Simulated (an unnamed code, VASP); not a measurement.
**Mo3Ru: VASP beside the unnamed code**

```
CELL_PARAMETERS angstrom
2.77411 0.00000 0.00000
-1.38706 2.40245 0.00000
0.00000 0.00000 9.26015
ATOMIC_POSITIONS crystal
Mo 0.33333 0.66667 0.76188
Mo 0.33333 0.66667 0.23812
Mo 0.66667 0.33333 0.50000
Ru 0.66667 0.33333 0.00000
```

Alike in both runs: task relaxation of cell and atoms; functional PBE; k mesh 18 × 18 × 6; occupations gaussian, width 0.1 eV; no spin polarisation.

```csv
,VASP,unnamed code
version,VASP 6.6.1,unnamed code
potentials or method,"VASP PAW PBE potentials, release 64 (Mo_sv, Ru_pv)","scalar-relativistic, plane waves, PAW"
plane-wave cutoff (eV),600,420
valence electrons in the cell,56,58
```

|  | VASP | unnamed code | unnamed code less VASP |
| --- | --- | --- | --- |
| gap on the k mesh at the Fermi level, each at its own relaxed structure (eV) | none | none | - |
| relaxed volume (Å³/atom) | 15.46 | 15.45 | -0.017 |
| relaxed length of the cell vector where the two differ most in proportion (Å) | 2.767 | 2.765 | -0.0017 |

A gap of «none» marks a metal or a gap that the smearing closes. VASP's potentials hold 56 valence electrons a cell and the unnamed code's 58, so a difference there can come from the potentials and not from the codes.

Run times:

- unnamed code: 5.4 min of wall time on 1 thread of an AMD EPYC 7571, started by `dft run input.yaml --threads 1 --pin off --max-ram 2560MiB --backend cpu --events-out ev --progress --plain --runs-dir out`.

Each time is that of a single run on a host shared with other jobs, which can slow it. The unnamed code's time covers its whole relaxation, of 5 steps. The unnamed code was a development build.
